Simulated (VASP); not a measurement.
# HfMo14 (a cell with a defect) in VASP: single point with PBEsol

Aim: the single point of HfMo14 (a cell with a defect) with PBEsol.

All numbers are computed with VASP 6.6.1; they aren't measurements. Logs are shortened: lines on timing, memory, paths and dates and some standing lists are left out, and cuts for length are marked.

## (1) The cell of the first run

The cell holds a defect, 15 atoms: a = 6.323 Å, b = 6.323 Å, c = 6.323 Å, α = 90.00°, β = 90.00°, γ = 90.00°.

## (2) Single point, PBEsol

Input file INCAR:

```
SYSTEM = HfMo14
  PREC = Accurate
  ENCUT = 400
  EDIFF = 1E-6
  ISMEAR = 1
  SIGMA = 0.1
  LREAL = .FALSE.
  LASPH = .TRUE.
  NELM = 120
  ALGO = Normal
  ISIF = 2
  LWAVE = .FALSE.
  LCHARG = .FALSE.
  GGA = PS
  NBANDS = 116
  GGA_COMPAT = .FALSE.
```

Input file KPOINTS:

```
Automatic mesh
0
G
  3 3 3
  0 0 0
```

Input file POSCAR:

```
HfMo14
1.0
    6.3226243300      0.0000000000      0.0000000000
    0.0000000000      6.3226243300      0.0000000000
    0.0000000000      0.0000000000      6.3226243300
Mo Hf
14 1
Direct
   -0.0017772600     -0.0028039400     -0.0021548400
    0.0044337500      0.0036526000      0.4998501000
    0.2398130400      0.2386918700      0.7683854200
    0.0046967400      0.4995922200      0.0042341200
    0.2396682600      0.7678614900      0.2390632900
   -0.0223460400      0.5059952500      0.5066814600
    0.2461083600      0.7410891200      0.7414775600
    0.5003083300      0.0036198000      0.0038845700
    0.7685798100      0.2388230700      0.2393928300
    0.5067559600     -0.0224718900      0.5062201700
    0.7421464800      0.2453723200      0.7417246100
    0.5071341500      0.5059529000     -0.0228552000
    0.7420397400      0.7411697000      0.2456917900
    0.7483284000      0.7476124200      0.7477494500
    0.3730240100      0.3728110400      0.3727264100
```

Potentials or basis: VASP PAW PBE potentials, release 64 (Mo_sv, Hf_pv).

Launch:

```sh
$ cat potpaw_PBE.64/Mo_sv/POTCAR potpaw_PBE.64/Hf_pv/POTCAR > POTCAR
$ mpirun -np 1 vasp_std > vasp.out
```

OUTCAR:

```text
SYSTEM = HfMo14
   PREC = Accurate
   ENCUT = 400
   EDIFF = 1E-6
   ISMEAR = 1
   LREAL = .FALSE.
   LASPH = .TRUE.
   NELM = 120
   ISIF = 2
   GGA = PS

 ion  position               nearest neighbor table
   1  0.998  0.997  0.998-   5 2.60   3 2.60   9 2.60  14 2.74  13 2.77   7 2.78  11 2.78   4 3.15
                             8 3.15   2 3.15   2 3.17   8 3.17   4 3.18
   2  0.004  0.004  0.500-   9 2.67   5 2.67   3 2.70  11 2.72   7 2.72  14 2.77  13 2.84   1 3.15
                            10 3.15   6 3.15   1 3.17  10 3.18   6 3.18  15 3.39
   3  0.240  0.239  0.768-   1 2.60   8 2.67   4 2.67   2 2.70  12 2.73  15 2.77  10 2.88   6 2.89
                             7 3.15  11 3.15  11 3.18   7 3.18
   4  0.005  0.500  0.004-   3 2.67   9 2.68   5 2.70   7 2.72  13 2.72  14 2.78  11 2.84   1 3.15
                             6 3.15  12 3.15   1 3.18  12 3.18   6 3.18  15 3.39
   5  0.240  0.768  0.239-   1 2.60   8 2.67   2 2.67   4 2.70  10 2.73  15 2.77  12 2.89   6 2.89
                             7 3.15  13 3.15  13 3.18   7 3.18
   6  0.978  0.506  0.507-  14 2.60  11 2.67  13 2.67   7 2.70   9 2.73  15 2.77   3 2.89   5 2.89
                             4 3.15   2 3.15   2 3.18   4 3.18
   7  0.246  0.741  0.741-  12 2.67  10 2.68   6 2.70   4 2.72   2 2.72   1 2.78   8 2.84  14 3.15
                             5 3.15   3 3.15  14 3.18   3 3.18   5 3.18  15 3.39
   8  0.500  0.004  0.004-   3 2.67   5 2.67   9 2.70  11 2.72  13 2.73  14 2.78   7 2.84   1 3.15
                            10 3.15  12 3.15   1 3.17  10 3.18  12 3.18  15 3.40
   9  0.769  0.239  0.239-   1 2.60   2 2.67   4 2.68   8 2.70   6 2.73  15 2.77  10 2.88  12 2.89
                            13 3.15  11 3.15  11 3.18  13 3.18
  10  0.507  0.978  0.506-  14 2.60  13 2.68   7 2.68  11 2.70   5 2.73  15 2.77   9 2.88   3 2.88
                             8 3.15   2 3.15   2 3.18   8 3.18
  11  0.742  0.245  0.742-  12 2.67   6 2.67  10 2.70   8 2.72   2 2.72   1 2.78   4 2.84  14 3.15
                             9 3.15   3 3.15  14 3.18   9 3.18   3 3.18  15 3.40
  12  0.507  0.506  0.977-  14 2.60  11 2.67   7 2.67  13 2.70   3 2.73  15 2.77   9 2.89   5 2.89
                             4 3.15   8 3.15   8 3.18   4 3.18
  13  0.742  0.741  0.246-   6 2.67  10 2.68  12 2.70   4 2.72   8 2.73   1 2.77   2 2.84  14 3.15
                             5 3.15   9 3.15  14 3.17   9 3.18   5 3.18  15 3.39
  14  0.748  0.748  0.748-   6 2.60  12 2.60  10 2.60   1 2.74   2 2.77   8 2.78   4 2.78  11 3.15
                             7 3.15  13 3.15  13 3.17   7 3.18  11 3.18
  15  0.373  0.373  0.373-   5 2.77  10 2.77   6 2.77   9 2.77  12 2.77   3 2.77   4 3.39   7 3.39
                            13 3.39   2 3.39   8 3.40  11 3.40

  LATTYP: Found a simple cubic cell.
 ALAT       =     6.3226243300

  Lattice vectors:

 A1 = (   6.3226243300,   0.0000000000,   0.0000000000)
 A2 = (   0.0000000000,   6.3226243300,   0.0000000000)
 A3 = (   0.0000000000,   0.0000000000,   6.3226243300)

Analysis of symmetry for initial positions (statically):
=====================================================================
 Subroutine PRICEL returns:
 Original cell was already a primitive cell.

 Routine SETGRP: Setting up the symmetry group for a
 simple cubic supercell.

 Subroutine GETGRP returns: Found  1 space group operations
 (whereof  1 operations were pure point group operations)
 out of a pool of 48 trial point group operations.

The static configuration has the point symmetry C_1 .

Analysis of symmetry for dynamics (positions and initial velocities):
=====================================================================
 Subroutine PRICEL returns:
 Original cell was already a primitive cell.

 Routine SETGRP: Setting up the symmetry group for a
 simple cubic supercell.

 Subroutine GETGRP returns: Found  1 space group operations
 (whereof  1 operations were pure point group operations)
 out of a pool of 48 trial point group operations.

The dynamic configuration has the point symmetry C_1 .

 Subroutine INISYM returns: Found  1 space group operations
 (whereof  1 operations are pure point group operations),
 and found     1 'primitive' translations

----------------------------------------------------------------------------------------

                                     Primitive cell

  volume of cell :     252.7506

  direct lattice vectors                    reciprocal lattice vectors
     6.322624330  0.000000000  0.000000000     0.158162173  0.000000000  0.000000000
     0.000000000  6.322624330  0.000000000     0.000000000  0.158162173  0.000000000
     0.000000000  0.000000000  6.322624330     0.000000000  0.000000000  0.158162173
[... 71 lines left out ...]
  0.333333  0.333333  0.000000      2.000000
  0.000000  0.333333  0.333333      2.000000
  0.333333  0.000000  0.333333      2.000000
 -0.333333  0.333333  0.000000      2.000000
 -0.333333  0.000000  0.333333      2.000000
  0.000000 -0.333333  0.333333      2.000000
  0.333333  0.333333  0.333333      2.000000
 -0.333333  0.333333  0.333333      2.000000
 -0.333333 -0.333333  0.333333      2.000000
  0.333333 -0.333333  0.333333      2.000000
   k-points           NKPTS =     14   k-points in BZ     NKDIM =     14   number of bands    NBANDS=    116
   number of dos      NEDOS =    301   number of ions     NIONS =     15
   total plane-waves  NPLWV =  74088
   dimension x,y,z NGX =    42 NGY =   42 NGZ =   42
   dimension x,y,z NGXF=    84 NGYF=   84 NGZF=   84
   ions per type =              14   1
   NGX,Y,Z   is equivalent  to a cutoff of  11.04, 11.04, 11.04 a.u.
   NGXF,Y,Z  is equivalent  to a cutoff of  22.09, 22.09, 22.09 a.u.
 SYSTEM =  HfMo14
   PREC   = accura    normal or accurate (medium, high low for compatibility)
   ISTART =      0    job   : 0-new  1-cont  2-samecut
   ICHARG =      2    charge: 1-file 2-atom 10-const
   ISPIN  =      1    spin polarized calculation?
   LNONCOLLINEAR =      F non collinear calculations
   LSORBIT =      F    spin-orbit coupling
   LASPH  =      T    aspherical Exc in radial PAW
   ENCUT  =  400.0 eV  29.40 Ry    5.42 a.u.  10.31 10.31 10.31*2*pi/ulx,y,z
   NELM   =    120;   NELMIN=  2; NELMDL= -5     # of ELM steps
   EDIFF  = 0.1E-05   stopping-criterion for ELM
   LREAL  =      F    real-space projection
   EDIFFG = 0.1E-04   stopping-criterion for IOM
   NSW    =      0    number of steps for IOM
   IBRION =     -1    ionic relax: 0-MD 1-quasi-New 2-CG
   NFREE  =      0    steps in history (QN), initial steepest desc. (CG)
   ISIF   =      2    stress and relaxation
   ISYM   =      2    0-nonsym 1-usesym 2-fastsym
   POTIM  = 0.5000    time-step for ionic-motion
   TEBEG  =    0.0;   TEEND  =   0.0 temperature during run
   PSTRESS=    0.0 pullay stress
   NELECT =     206.0000    total number of electrons
   NUPDOWN=      -1.0000    fix difference up-down
   EMIN   =  10.00;   EMAX   =-10.00  energy-range for DOS
   EFERMI =   0.00;   METHOD = LEGACY
   ISMEAR =     1;   SIGMA  =   0.10  broadening in eV -4-tet -1-fermi 0-gaus
   EFERMI_NEDOS =   21; number of points for ismear=-14 and -15
   IALGO  =     38    algorithm
   IMIX   =      4    mixing-type and parameters
     AMIX     =   0.40;   BMIX     =  1.00
     AMIX_MAG =   1.60;   BMIX_MAG =  1.00
  volume/ion in A,a.u.               =      16.85       113.71
  Fermi-wavevector in a.u.,A,eV,Ry     =   1.529208  2.889784 31.816907  2.338477
  Thomas-Fermi vector in A             =   2.636861
   LORBIT       =      0    0 simple, 1 ext, 2 COOP (PROOUT), +10 PAW based schemes
   GGA     = PS    functional components
   LHFCALC =     F    Hartree Fock is set to
   AEXX    =    0.0000 exact exchange contribution
   IVDW    =     0    specifies the selected vdW correction
   LEPSILON=     F    determine dielectric tensor
   LRPA    =     F    only Hartree local field effects (RPA)
 non-spin polarized calculation
 Methfessel and Paxton  Order N= 1 SIGMA  =   0.10
  energy-cutoff  :      400.00
  volume of cell :      252.75
 maximum number of plane-waves:      4625
 NGX is ok and might be reduce to    42
   NGX = 21   NGY = 21   NGZ = 21

 number of electron     205.9999991 magnetization

 Free energy of the ion-electron system (eV)
  ---------------------------------------------------
  ext. energy  EPLUGINS =         0.00000000
  ---------------------------------------------------
  free energy    TOTEN  =      -171.76284105 eV

  energy without entropy =     -171.76958722  energy(sigma->0) =     -171.76508978

 E-fermi :  10.7051     XC(G=0): -13.0186

 val. band max:       10.6535626576   @ k =   0.3333   0.3333   0.0000
 cond. band min:      10.7498246043   @ k =   0.0000   0.3333   0.0000
 fundamental gap:      0.0962619467
 Fermi energy:        10.7051012748

 k-point     1 :       0.0000    0.0000    0.0000
  band No.  band energies     occupation
      1     -50.1182      2.00000
      2     -49.9612      2.00000
      3     -49.9612      2.00000
      4     -49.9403      2.00000
      5     -49.9399      2.00000
      6     -49.9170      2.00000
[... 1641 lines left out ...]
    114      12.4562     -0.00000
    115      12.5225     -0.00000
 [bands above 115 left out]

------------------------ aborting loop because EDIFF is reached ----------------------------------------

  FORCE on cell =-STRESS in cart. coord.  units (eV):
  Direction    XX          YY          ZZ          XY          YZ          ZX
  --------------------------------------------------------------------------------------
  -------------------------------------------------------------------------------------
  Total      -13.4881097    -13.4543729    -13.5049009     -5.6185153     -5.6168651     -5.6141536
  in kB      -85.5006735    -85.2868172    -85.6071126    -35.6155795    -35.6051191    -35.5879308
  external PRESSURE =     -85.4648678 kB  Pullay stress =       0.0000000 kB

 VOLUME and BASIS-vectors are now :
 -----------------------------------------------------------------------------
  energy-cutoff  :      400.00
  volume of cell :      252.75
      direct lattice vectors                 reciprocal lattice vectors
     6.322624330  0.000000000  0.000000000     0.158162173  0.000000000  0.000000000
     0.000000000  6.322624330  0.000000000     0.000000000  0.158162173  0.000000000
     0.000000000  0.000000000  6.322624330     0.000000000  0.000000000  0.158162173

 POSITION                                       TOTAL-FORCE (eV/Angst)
 -----------------------------------------------------------------------------------
      6.31139      6.30490      6.30900        -0.027648     -0.010644     -0.028470
      0.02803      0.02309      3.16036        -0.037746     -0.038291      0.068977
      1.51625      1.50916      4.85821        -0.033932     -0.023336     -0.036193
      0.02970      3.15873      0.02677        -0.046332      0.058765     -0.044546
      1.51533      4.85490      1.51151        -0.026137     -0.025243     -0.020557
      6.18134      3.19922      3.20356         0.036085      0.028923      0.015800
      1.55605      4.68563      4.68808        -0.060183      0.045057      0.039348
      3.16326      0.02289      0.02456         0.068771     -0.038487     -0.034794
      4.85944      1.50999      1.51359        -0.025158     -0.029907     -0.035888
      3.20403      6.18054      3.20064         0.034996      0.008038      0.036259
      4.69231      1.55140      4.68965         0.037292     -0.065489      0.036294
      3.20642      3.19895      6.17812         0.017538      0.031613      0.039084
      4.69164      4.68614      1.55342         0.036414      0.042731     -0.064665
      4.73140      4.72687      4.72774         0.018723      0.026060      0.026538
      2.35849      2.35714      2.35661         0.007318     -0.009788      0.002812
 -----------------------------------------------------------------------------------
    total drift:                                0.000136     -0.000124      0.000088

  FREE ENERGIE OF THE ION-ELECTRON SYSTEM (eV)
  ---------------------------------------------------
  free  energy   TOTEN  =      -171.7628410535 eV

  energy  without entropy=     -171.7695872225  energy(sigma->0) =     -171.76508978
```

Run time: 4.2 min. Hardware: 1 thread of Intel Xeon 6975P-C (Granite Rapids), shared host; peak memory 0.38 GiB.

What came out:

```
Free energy            : -171.7628 eV
Pressure               : -8.5 GPa
Largest force          : 0.087 eV/Å
Band gap on the k mesh : zero (bands 103 and 104 overlap by 0.89 eV)
```

Forces on the atoms (eV/Å):
```
Mo  -0.028 -0.011 -0.028
Mo  -0.038 -0.038  0.069
Mo  -0.034 -0.023 -0.036
Mo  -0.046  0.059 -0.045
Mo  -0.026 -0.025 -0.021
Mo   0.036  0.029  0.016
Mo  -0.060  0.045  0.039
Mo   0.069 -0.038 -0.035
Mo  -0.025 -0.030 -0.036
Mo   0.035  0.008  0.036
Mo   0.037 -0.065  0.036
Mo   0.018  0.032  0.039
Mo   0.036  0.043 -0.065
Mo   0.019  0.026  0.027
Hf   0.007 -0.010  0.003
```

Levels at points of the mesh, in eV from the Fermi level:
```
           k point  band 99  band 100  band 101  band 102  band 103  band 104  band 105  band 106  band 107  band 108
(0.00, 0.00, 0.00)    -0.24     -0.23      0.06      0.41      0.53      0.54      0.54      0.84      0.84      1.21
```

Caveat: the PAW data sets were made with another functional, which shifts forces and pressure a little; spin-orbit coupling is left out, which moves the levels of the heavy elements.
